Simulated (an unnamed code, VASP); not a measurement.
## BiN: VASP beside the unnamed code

```xyz
4
Lattice="4.0523 0.0000 0.0000 0.0000 4.0523 0.0000 0.0000 0.0000 5.3119" Properties=species:S:1:pos:R:3 pbc="T T T"
Bi    2.0262    0.0000    1.1883
Bi    0.0000    2.0262    4.2035
N     0.0000    0.0000    0.0000
N     2.0262    2.0262    0.0000
```

Alike in both runs: task single point; functional PBE; k mesh 8 × 8 × 6; occupations gaussian, width 0.05 eV; no spin polarisation.

```csv
,VASP,unnamed code
version,VASP 6.6.1,unnamed code
potentials or method,"VASP PAW PBE potentials, release 64 (Bi_d, N)","scalar-relativistic, plane waves, PAW"
plane-wave cutoff (eV),520,420
valence electrons in the cell,40,40
```

```csv
,VASP,unnamed code,unnamed code less VASP
gap on the k mesh at the Fermi level (eV),none,none,-
pressure (GPa),-1.7,-1.8,-0.07
"traceless stress, the component that is largest in VASP (GPa)",-0.91,-0.89,+0.017
rms of the force components (eV/Å),0.345,0.356,+0.0107
```

Atom by atom the forces differ by 0.015 eV/Å (rms over components). A gap of «none» marks a metal or a gap that the smearing closes. With one functional, cell and mesh, what is left measures potentials, basis and numerics.

Neither program's run includes spin-orbit coupling.

How long it took:

|  | VASP | unnamed code |
| --- | --- | --- |
| wall time | not given | 4.4 s |
| run on | 1 core | 2 threads |
| processor | Intel Xeon Platinum 8488C (Sapphire Rapids) | Arm Neoverse V2 |
| launch command | `mpirun -np 1 vasp_std > vasp.out` | `dft run input.yaml --threads 2 --pin off --max-ram 2662MiB --backend cpu --events-out ev --progress --plain --runs-dir out` |

Each time is that of a single run on a shared host, so it is rough. A run may also have computed things that aren't shown. The unnamed code was a development build. These times show the scale of the cost.
